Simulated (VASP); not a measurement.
# Au (C2/c) in VASP: single point with LDA

Aim: the single point of Au with LDA.

Everything below comes from runs of VASP 6.6.1. Logs are shortened: lines on timing, memory, paths and dates and some standing lists are left out, and cuts for length are marked.

### Step 1. The cell of the first run

The typed cell holds 2 atoms: a = 4.700 Å, b = 4.700 Å, c = 2.804 Å, α = 89.99°, β = 89.99°, γ = 146.10°.

### Step 2. Single point, LDA, non-collinear spin, zero start, spin-orbit coupling

The input, INCAR:

```
SYSTEM = Au
PREC = Accurate
ENCUT = 520
EDIFF = 1E-7
ISMEAR = -1
SIGMA = 0.1
LREAL = .FALSE.
LASPH = .TRUE.
NELM = 150
ALGO = Normal
ISIF = 2
LWAVE = .FALSE.
LCHARG = .FALSE.
MAGMOM = 0 0 0 0 0 0
LORBIT = 11
LSORBIT = .TRUE.
GGA_COMPAT = .FALSE.
LORBMOM = .TRUE.
LMAXMIX = 4
NBANDS = 34
KPAR = 2
```

The input, KPOINTS:

```
regular mesh
0
G
  12 12 11
  0 0 0
```

The input, POSCAR:

```
Au
1.0
   -2.9743917427      3.3833619228      1.3391673577
    3.3833619228     -2.9743917427      1.3391673577
    1.9382920456      1.9382920456     -0.5901377239
Au
2
Direct
    0.0073149190      0.9926850810      0.0000000000
    0.7426850810      0.2573149190      0.5000000000
```

Potentials or basis: VASP PAW LDA potentials, release 64 (Au).

The run is started by

```bash
$ cat potpaw_LDA.64/Au/POTCAR > POTCAR
$ mpirun -np 2 vasp_ncl > vasp.out
```

OUTCAR:

```text
SYSTEM = Au
   PREC = Accurate
   ENCUT = 520
   EDIFF = 1E-7
   ISMEAR = -1
   LREAL = .FALSE.
   LASPH = .TRUE.
   NELM = 150
   ISIF = 2
   LORBIT = 11
   LSORBIT = .TRUE.

 ion  position               nearest neighbor table
   1  0.007  0.993  0.000-   2 2.76   2 2.76   2 2.88   2 2.88   2 2.89   2 2.89
   2  0.743  0.257  0.500-   1 2.76   1 2.76   1 2.88   1 2.88   1 2.89   1 2.89

  LATTYP: Found a base centered monoclinic cell.
 ALAT       =     2.7400711787
 B/A-ratio  =     3.2813824436
 C/A-ratio  =     1.0233179765
 COS(beta)  =    -0.0006274766

  Lattice vectors:

 A1 = (   2.9743917427,  -3.3833619228,  -1.3391673577)
 A2 = (  -3.3833619228,   2.9743917427,  -1.3391673577)
 A3 = (   1.9382920456,   1.9382920456,  -0.5901377239)

Analysis of symmetry for initial positions (statically):
=====================================================================
 Subroutine PRICEL returns:
 Original cell was already a primitive cell.

 Routine SETGRP: Setting up the symmetry group for a
 base centered monoclinic supercell.

 Subroutine GETGRP returns: Found  4 space group operations
 (whereof  2 operations were pure point group operations)
 out of a pool of  4 trial point group operations.

The static configuration has the point symmetry C_2 .
 The point group associated with its full space group is C_2h.

Analysis of symmetry for dynamics (positions and initial velocities):
=====================================================================
 Subroutine PRICEL returns:
 Original cell was already a primitive cell.

 Routine SETGRP: Setting up the symmetry group for a
 base centered monoclinic supercell.

 Subroutine GETGRP returns: Found  4 space group operations
 (whereof  2 operations were pure point group operations)
 out of a pool of  4 trial point group operations.

The dynamic configuration has the point symmetry C_2 .
 The point group associated with its full space group is C_2h.

Analysis of structural, dynamic, and magnetic symmetry:
=====================================================================
 Subroutine PRICEL returns:
 Original cell was already a primitive cell.

 Routine SETGRP: Setting up the symmetry group for a
 base centered monoclinic supercell.

 Subroutine GETGRP returns: Found  4 space group operations
 (whereof  2 operations were pure point group operations)
 out of a pool of  4 trial point group operations.

The overall configuration has the point symmetry C_2 .
 The point group associated with its full space group is C_2h.

 Subroutine INISYM returns: Found  4 space group operations
 (whereof  2 operations are pure point group operations),
 and found     1 'primitive' translations

----------------------------------------------------------------------------------------

[... 1064 lines left out ...]

  FREE ENERGIE OF THE ION-ELECTRON SYSTEM (eV)
  ---------------------------------------------------
  free  energy   TOTEN  =        -9.3589735585 eV

  energy  without entropy=       -9.3398704986  energy(sigma->0) =       -9.34942203

 orbital moment (x)

 # of ion     p       d       tot
 ----------------------------------------
  1        -0.000   0.000   0.000
  2        -0.000   0.000   0.000
 ----------------------------------------
           -0.000   0.000   0.000

 orbital moment (y)

 # of ion     p       d       tot
 ----------------------------------------
  1         0.000  -0.000  -0.000
  2         0.000  -0.000  -0.000
 ----------------------------------------
            0.000  -0.000  -0.000

 orbital moment (z)

 # of ion     p       d       tot
 ----------------------------------------
  1         0.000   0.000   0.000
  2        -0.000   0.000  -0.000
 ----------------------------------------
           -0.000   0.000  -0.000

 Spin-Orbit-Coupling matrix elements

 Ion:    1  E_soc:     -0.6059937
 l=   1
     0.0000000    -0.0286760    -0.0292204
    -0.0286760     0.0000000    -0.0286760
    -0.0292204    -0.0286760     0.0000000
 l=   2
     0.0000000    -0.0137245     0.0000000    -0.0137245    -0.0597531
    -0.0137245     0.0000000    -0.0439647    -0.0125433    -0.0143748
     0.0000000    -0.0439647     0.0000000    -0.0439647     0.0000000
    -0.0137245    -0.0125433    -0.0439647     0.0000000    -0.0143748
    -0.0597531    -0.0143748     0.0000000    -0.0143748     0.0000000
 l=   3
     0.0000000     0.0000000     0.0000000     0.0000000     0.0000000     0.0000000     0.0000000
     0.0000000     0.0000000     0.0000000     0.0000000     0.0000000     0.0000000     0.0000000
     0.0000000     0.0000000     0.0000000     0.0000000     0.0000000     0.0000000     0.0000000
     0.0000000     0.0000000     0.0000000     0.0000000     0.0000000     0.0000000     0.0000000
     0.0000000     0.0000000     0.0000000     0.0000000     0.0000000     0.0000000     0.0000000
     0.0000000     0.0000000     0.0000000     0.0000000     0.0000000     0.0000000     0.0000000
     0.0000000     0.0000000     0.0000000     0.0000000     0.0000000     0.0000000     0.0000000

 Ion:    2  E_soc:     -0.6059937
 l=   1
     0.0000000    -0.0286760    -0.0292204
    -0.0286760     0.0000000    -0.0286760
    -0.0292204    -0.0286760     0.0000000
 l=   2
     0.0000000    -0.0137245     0.0000000    -0.0137245    -0.0597531
    -0.0137245     0.0000000    -0.0439647    -0.0125433    -0.0143748
     0.0000000    -0.0439647     0.0000000    -0.0439647     0.0000000
    -0.0137245    -0.0125433    -0.0439647     0.0000000    -0.0143748
    -0.0597531    -0.0143748     0.0000000    -0.0143748     0.0000000
 l=   3
     0.0000000     0.0000000     0.0000000     0.0000000     0.0000000     0.0000000     0.0000000
     0.0000000     0.0000000     0.0000000     0.0000000     0.0000000     0.0000000     0.0000000
     0.0000000     0.0000000     0.0000000     0.0000000     0.0000000     0.0000000     0.0000000
     0.0000000     0.0000000     0.0000000     0.0000000     0.0000000     0.0000000     0.0000000
     0.0000000     0.0000000     0.0000000     0.0000000     0.0000000     0.0000000     0.0000000
     0.0000000     0.0000000     0.0000000     0.0000000     0.0000000     0.0000000     0.0000000
     0.0000000     0.0000000     0.0000000     0.0000000     0.0000000     0.0000000     0.0000000

 total charge

# of ion       s       p       d       tot
------------------------------------------
    1        0.578   0.388   8.731   9.697
    2        0.578   0.388   8.731   9.697
--------------------------------------------------
tot          1.157   0.776  17.462  19.394

 magnetization (x)

# of ion       s       p       d       tot
------------------------------------------
    1       -0.000  -0.000   0.000   0.000
    2       -0.000  -0.000   0.000   0.000
--------------------------------------------------
tot         -0.000  -0.000   0.000   0.000

 magnetization (y)

# of ion       s       p       d       tot
------------------------------------------
    1        0.000   0.000  -0.000  -0.000
    2        0.000   0.000  -0.000  -0.000
--------------------------------------------------
tot          0.000   0.000  -0.000  -0.000

 magnetization (z)

# of ion       s       p       d       tot
------------------------------------------
    1        0.000   0.000   0.000   0.000
    2        0.000   0.000   0.000   0.000
--------------------------------------------------
tot          0.000   0.000   0.000   0.000
```

OSZICAR:

```text
N       E                     dE             d eps       ncg     rms          rms(c)
DAV:   1     0.141797566896E+03    0.14180E+03   -0.11192E+04 29572   0.125E+03
DAV:   2    -0.637946559671E+01   -0.14818E+03   -0.13952E+03 31858   0.298E+02
DAV:   3    -0.100823777138E+02   -0.37029E+01   -0.36670E+01 34418   0.478E+01
DAV:   4    -0.101061685219E+02   -0.23791E-01   -0.23785E-01 32868   0.393E+00
DAV:   5    -0.101064219182E+02   -0.25340E-03   -0.25339E-03 33442   0.439E-01    0.160E+01
DAV:   6    -0.941473293236E+01    0.69169E+00   -0.14160E+00 31884   0.111E+01    0.991E+00
DAV:   7    -0.936610004604E+01    0.48633E-01   -0.11868E-01 34186   0.309E+00    0.433E+00
DAV:   8    -0.935941413242E+01    0.66859E-02   -0.50984E-03 31396   0.615E-01    0.156E+00
DAV:   9    -0.935896386433E+01    0.45027E-03   -0.12252E-03 33474   0.321E-01    0.130E-01
DAV:  10    -0.935897360957E+01   -0.97452E-05   -0.17023E-05 32210   0.335E-02    0.346E-02
DAV:  11    -0.935897355854E+01    0.51032E-07   -0.95204E-07 32990   0.805E-03
   1 F= -.93589736E+01 E0= -.93494220E+01  d E =-.191031E-01  mag=    -0.0000     0.0000     0.0000
```

stdout:

```text
POSCAR found type information on POSCAR Au
 POSCAR found :  1 types and       2 ions
 scaLAPACK will be used
 LDA part: xc-table for (Slater(with rela. corr.)+CA(PZ))
 , standard interpolation
 POSCAR, INCAR and KPOINTS ok, starting setup
 FFT: planning ... GRIDC
 FFT: planning ... GRID_SOFT
 FFT: planning ... GRID
 WAVECAR not read
 entering main loop
```

It took 5.3 min on 2 MPI ranks of AMD EPYC 9R45 (Zen 5), shared host; peak memory 0.7 GiB.

Results:

```yaml
Free_energy: -9.3590 eV
Pressure: -0.7 GPa
Largest_force: 0.017 eV/Å
Net_moment: 0.00 μB per cell
Valence_electrons_inside_the_program's_atomic_spheres: Au 9.70
```

Forces in eV/Å, atoms in the order of the input:
```
Au  -0.012  0.012  0.000
Au   0.012 -0.012  0.000
```

Moments on the atoms (μB; x, y, z):
```
Au  0.00 0.00 0.00
Au  0.00 0.00 0.00
```
